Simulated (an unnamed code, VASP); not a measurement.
## Two plane-wave programs on HfB

```xyz
4
Lattice="3.3423 0.0000 0.0000 -1.6712 2.8945 0.0000 0.0000 0.0000 6.1444" Properties=species:S:1:pos:R:3 pbc="T T T"
Hf    0.0000    0.0000    0.0000
Hf    0.0000    0.0000    3.0722
B     0.0000    1.9297    1.5361
B     1.6712    0.9648    4.6083
```

Alike in both runs: functional PBE; k mesh 15 × 15 × 8; occupations gaussian, width 0.1 eV; no spin polarisation.

The unnamed code relaxed the structure, and its values are those at the end. VASP's run is a single point on that final structure, the one shown.

|  | VASP | unnamed code |
| --- | --- | --- |
| version | VASP 6.6.1 | unnamed code |
| potentials or method | VASP PAW PBE potentials, release 64 (Hf_pv, B), cutoff 500 eV | scalar-relativistic, plane waves, PAW |
| valence electrons in the cell | 26 | 58 |

```csv
,VASP,unnamed code,unnamed code less VASP
gap on the k mesh at the Fermi level (eV),none,none,-
pressure (GPa),-0.2,0.0,+0.16
```

A gap of «none» marks a metal or a gap that the smearing closes. With one functional, cell and mesh, what is left measures potentials, basis and numerics. VASP's potentials hold 26 valence electrons a cell and the unnamed code's 58, so a difference there can come from the potentials and not from the codes.

Neither program's run includes spin-orbit coupling.

How long it took:

|  | unnamed code | VASP |
| --- | --- | --- |
| wall time | 125 s | not given |
| run on | 1 thread | 1 core |
| processor | not recorded | Intel Xeon 6975P-C (Granite Rapids) |
| launch command | `dft run input.yaml --threads 1 --pin off --max-ram 2560MiB --backend cpu --events-out ev --progress --plain --runs-dir out` | `mpirun -np 1 vasp_std > vasp.out` |

Each run was timed once on a host shared with other jobs, which can slow it. The unnamed code's time covers its whole relaxation, of 4 steps. The unnamed code was a development build. These times show the scale of the cost.
